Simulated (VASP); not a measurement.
# H7C16N in VASP: single point with PBE

Aim: the single point of H7C16N with PBE.

Everything below comes from runs of VASP 6.6.1. Logs are shortened: lines on timing, memory, paths and dates and some standing lists are left out, and cuts for length are marked.

### Step 1. The cell of the first run

The cell holds a slab with vacuum, 24 atoms: a = 5.049 Å, b = 5.049 Å, c = 16.676 Å, α = 90.00°, β = 90.00°, γ = 60.00°.

### Step 2. Single point, PBE

INCAR

```
SYSTEM = H7C16N
PREC     = Accurate       ! precision mode
ENCUT    = 520            ! plane-wave cutoff, eV
EDIFF    = 1E-6           ! SCF threshold, eV
ISMEAR   = 0              ! smearing method
SIGMA    = 0.02           ! smearing width, eV
LREAL    = .FALSE.        ! projectors in reciprocal space
LASPH    = .TRUE.         ! aspherical terms in the spheres
NELM     = 120            ! most SCF steps
ALGO     = Normal         ! electronic algorithm
ISIF     = 2              ! what is computed and relaxed
LWAVE    = .FALSE.        ! write WAVECAR
LCHARG   = .FALSE.        ! write CHGCAR
GGA      = PE             ! functional
NBANDS   = 56             ! bands
GGA_COMPAT= .FALSE.      
NELMDL   = -8
```

KPOINTS

```
Automatic mesh
0
G
  3 3 1
  0 0 0
```

POSCAR

```
H7C16N
1.0
    5.0487420000      0.0000000000      0.0000000000
    2.5243710000      4.3723390000      0.0000000000
    0.0000000000      0.0000000000     16.6764260000
H C N
7 16 1
Direct
    0.1666666800      0.1666666700      0.0599648900
    0.6666667300      0.1666666700      0.0599648900
    0.1666666900      0.6666667000      0.0599648900
    0.6666667300      0.6666667000      0.0599648900
    0.4828452948     -0.4974765795      0.3469406094
    0.2960979029      0.0342041089      0.3922400539
    0.6723931356     -0.1876070457      0.3919439197
    0.1666666800      0.1666666700      0.1259262600
    0.6666667300      0.1666666700      0.1259262600
    0.1666666900      0.6666667000      0.1259262600
    0.6666667300      0.6666667000      0.1259262600
   -0.1666666700      0.3333333500      0.1568252800
    0.3333333700      0.3333333500      0.1568252800
   -0.1666666600      0.8333333700      0.1568252800
    0.3333333800      0.8333333700      0.1568252800
   -0.1686937178      0.3349563650      0.2563799374
    0.3271416227      0.3371340250      0.2508389537
   -0.1706223896      0.8359048407      0.2525739529
    0.3277698644      0.8361278216      0.2507972727
   -0.0051798748      0.0025160871      0.2718813771
    0.4933439241      0.0043466798      0.2829796607
   -0.0054234168      0.5040665254      0.2728667630
    0.4914970966      0.5043050860      0.2812553240
    0.4957987997      0.0145452720      0.3708922569
```

Potentials or basis: VASP PAW PBE potentials, release 64 (H, C, N).

Launch:

```
cat potpaw_PBE.64/H/POTCAR potpaw_PBE.64/C/POTCAR potpaw_PBE.64/N/POTCAR > POTCAR
mpirun -np 1 vasp_std > vasp.out
```

OUTCAR:

```text
SYSTEM = H7C16N
   PREC = Accurate
   ENCUT = 520
   EDIFF = 1E-6
   ISMEAR = 0
   LREAL = .FALSE.
   LASPH = .TRUE.
   NELM = 120
   ISIF = 2
   GGA = PE
   NELMDL = -8

 ion  position               nearest neighbor table
   1  0.167  0.167  0.060-   8 1.10
   2  0.667  0.167  0.060-   9 1.10
   3  0.167  0.667  0.060-  10 1.10
   4  0.667  0.667  0.060-  11 1.10
   5  0.483  0.503  0.347-  23 1.10
   6  0.296  0.034  0.392-  24 1.03
   7  0.672  0.812  0.392-  24 1.02
   8  0.167  0.167  0.126-   1 1.10  15 1.55  12 1.55  13 1.55
   9  0.667  0.167  0.126-   2 1.10  12 1.55  14 1.55  13 1.55
  10  0.167  0.667  0.126-   3 1.10  14 1.55  13 1.55  15 1.55
  11  0.667  0.667  0.126-   4 1.10  14 1.55  15 1.55  12 1.55
  12  0.833  0.333  0.157-   9 1.55   8 1.55  11 1.55  16 1.66
  13  0.333  0.333  0.157-  10 1.55   9 1.55   8 1.55  17 1.57
  14  0.833  0.833  0.157-  11 1.55   9 1.55  10 1.55  18 1.60
  15  0.333  0.833  0.157-   8 1.55  11 1.55  10 1.55  19 1.57
  16  0.831  0.335  0.256-  20 1.48  22 1.48  23 1.54  12 1.66
  17  0.327  0.337  0.251-  22 1.50  23 1.54  21 1.55  13 1.57
  18  0.829  0.836  0.253-  20 1.49  22 1.49  21 1.55  14 1.60
  19  0.328  0.836  0.251-  20 1.50  23 1.54  21 1.56  15 1.57
  20  0.995  0.003  0.272-  16 1.48  18 1.49  19 1.50
  21  0.493  0.004  0.283-  24 1.47  17 1.55  18 1.55  19 1.56
  22  0.995  0.504  0.273-  16 1.48  18 1.49  17 1.50
  23  0.491  0.504  0.281-   5 1.10  17 1.54  19 1.54  16 1.54
  24  0.496  0.015  0.371-   7 1.02   6 1.03  21 1.47

  LATTYP: Found a hexagonal cell.
 ALAT       =     5.0487421480
 C/A-ratio  =     3.3030853055

  Lattice vectors:

 A1 = (  -2.5243710000,  -4.3723390000,   0.0000000000)
 A2 = (   5.0487420000,   0.0000000000,   0.0000000000)
 A3 = (   0.0000000000,   0.0000000000,  16.6764260000)

Analysis of symmetry for initial positions (statically):
=====================================================================
 Subroutine PRICEL returns:
 Original cell was already a primitive cell.

 Routine SETGRP: Setting up the symmetry group for a
 hexagonal supercell.

 Subroutine GETGRP returns: Found  1 space group operations
 (whereof  1 operations were pure point group operations)
 out of a pool of 24 trial point group operations.

The static configuration has the point symmetry C_1 .

Analysis of symmetry for dynamics (positions and initial velocities):
=====================================================================
[... 139 lines left out ...]
   NFREE  =      0    steps in history (QN), initial steepest desc. (CG)
   ISIF   =      2    stress and relaxation
   ISYM   =      2    0-nonsym 1-usesym 2-fastsym
   POTIM  = 0.5000    time-step for ionic-motion
   TEBEG  =    0.0;   TEEND  =   0.0 temperature during run
   PSTRESS=    0.0 pullay stress
   NELECT =      76.0000    total number of electrons
   NUPDOWN=      -1.0000    fix difference up-down
   EMIN   =  10.00;   EMAX   =-10.00  energy-range for DOS
   EFERMI =   0.00;   METHOD = LEGACY
   ISMEAR =     0;   SIGMA  =   0.02  broadening in eV -4-tet -1-fermi 0-gaus
   EFERMI_NEDOS =   21; number of points for ismear=-14 and -15
   IALGO  =     38    algorithm
   IMIX   =      4    mixing-type and parameters
     AMIX     =   0.40;   BMIX     =  1.00
     AMIX_MAG =   1.60;   BMIX_MAG =  1.00
  volume/ion in A,a.u.               =      15.34       103.51
  Fermi-wavevector in a.u.,A,eV,Ry     =   0.967563  1.828429 12.737484  0.936179
  Thomas-Fermi vector in A             =   2.097459
   LORBIT       =      0    0 simple, 1 ext, 2 COOP (PROOUT), +10 PAW based schemes
   GGA     = PE    functional components
   LHFCALC =     F    Hartree Fock is set to
   AEXX    =    0.0000 exact exchange contribution
   IVDW    =     0    specifies the selected vdW correction
   LEPSILON=     F    determine dielectric tensor
   LRPA    =     F    only Hartree local field effects (RPA)
 non-spin polarized calculation
 Gauss-broadening in eV      SIGMA  =   0.02
  energy-cutoff  :      520.00
  volume of cell :      368.13
 maximum number of plane-waves:      9916
 NGX is ok and might be reduce to    40

 number of electron      76.0000003 magnetization

 Free energy of the ion-electron system (eV)
  ---------------------------------------------------
  ext. energy  EPLUGINS =         0.00000000
  ---------------------------------------------------
  free energy    TOTEN  =      -175.57339292 eV

  energy without entropy =     -175.57088540  energy(sigma->0) =     -175.57213916

 E-fermi :   0.5524     XC(G=0):  -5.1856

 val. band max:        0.5524284413   @ k =  -0.3333   0.3333   0.0000
 cond. band min:       0.7734413352   @ k =   0.3333   0.3333   0.0000
 fundamental gap:      0.2210128940
 Fermi energy:         0.5524284558

 k-point     1 :       0.0000    0.0000    0.0000
  band No.  band energies     occupation
      1     -20.4794      2.00000
      2     -18.4032      2.00000
      3     -16.8176      2.00000
      4     -15.2108      2.00000
      5     -15.1380      2.00000
      6     -15.0948      2.00000
[... 254 lines left out ...]
     49       6.9697      0.00000
     50       6.9740      0.00000
 [bands above 50 left out]

------------------------ aborting loop because EDIFF is reached ----------------------------------------

  FORCE on cell =-STRESS in cart. coord.  units (eV):
  Direction    XX          YY          ZZ          XY          YZ          ZX
  --------------------------------------------------------------------------------------
  -------------------------------------------------------------------------------------
  Total        0.6449745      1.7377110     -1.5714030      0.9840269     -0.0300668      0.0101265
  in kB        2.8070694      7.5628964     -6.8390877      4.2826990     -0.1308574      0.0440725
  external PRESSURE =       1.1769594 kB  Pullay stress =       0.0000000 kB

 VOLUME and BASIS-vectors are now :
 -----------------------------------------------------------------------------
  energy-cutoff  :      520.00
  volume of cell :      368.13
      direct lattice vectors                 reciprocal lattice vectors
     5.048742000  0.000000000  0.000000000     0.198069143 -0.114355268  0.000000000
     2.524371000  4.372339000  0.000000000     0.000000000  0.228710537  0.000000000
     0.000000000  0.000000000 16.676426000     0.000000000  0.000000000  0.059964887

 POSITION                                       TOTAL-FORCE (eV/Angst)
 -----------------------------------------------------------------------------------
      1.26219      0.72872      1.00000        -0.043139      0.024784     -0.142202
      3.78656      0.72872      1.00000         0.075396      0.061212     -0.229888
      2.52437      2.91489      1.00000        -0.017233      0.007784     -0.184725
      5.04874      2.91489      1.00000        -0.010602     -0.095682     -0.231030
      3.70632      2.19720      5.78573        -0.002622     -0.003313      0.025553
      1.58127      0.14955      6.54116         0.016747      0.017793      0.005735
[... 16 lines left out ...]
      3.75450      2.20499      4.69033        -0.005255     -0.008797      0.004418
      2.53988      0.06360      6.18516        -0.032237     -0.047734      0.052100
 -----------------------------------------------------------------------------------
    total drift:                                0.000173     -0.000096      0.000698

  FREE ENERGIE OF THE ION-ELECTRON SYSTEM (eV)
  ---------------------------------------------------
  free  energy   TOTEN  =      -175.5733929220 eV

  energy  without entropy=     -175.5708853999  energy(sigma->0) =     -175.57213916
```

It took 3.4 min on 1 thread of Oxide Virtual Turin-like, shared host; peak memory 0.45 GiB.

What came out:

```yaml
Free_energy: -175.5734 eV
Largest_force: 1.643 eV/Å
Band_gap_on_the_k_mesh: zero (bands 38 and 39 overlap by 0.07 eV)
```

Forces in eV/Å, atoms in the order of the input:
```
H   -0.043  0.025 -0.142
H    0.075  0.061 -0.230
H   -0.017  0.008 -0.185
H   -0.011 -0.096 -0.231
H   -0.003 -0.003  0.026
H    0.017  0.018  0.006
H    0.012  0.020  0.005
C    0.016 -0.006  1.484
C   -0.065 -0.068  1.387
C   -0.006 -0.004  1.361
C    0.025  0.095  1.399
C    0.178 -0.117 -1.366
C    0.091 -0.136 -0.965
C   -0.432  0.277 -1.561
C    0.188 -0.033 -1.044
C   -0.006  0.012  0.002
C    0.005 -0.005 -0.001
C   -0.008  0.006 -0.008
C    0.009 -0.004 -0.002
C   -0.006 -0.008  0.019
C    0.011  0.015 -0.034
C    0.008 -0.001  0.024
C   -0.005 -0.009  0.004
N   -0.032 -0.048  0.052
```

Caveat: the k points lie up to 0.48 Å⁻¹ apart; there is no dipole correction, which matters where the two faces differ.

The gap in the log of VASP goes by the Fermi energy; the results here count the filled bands.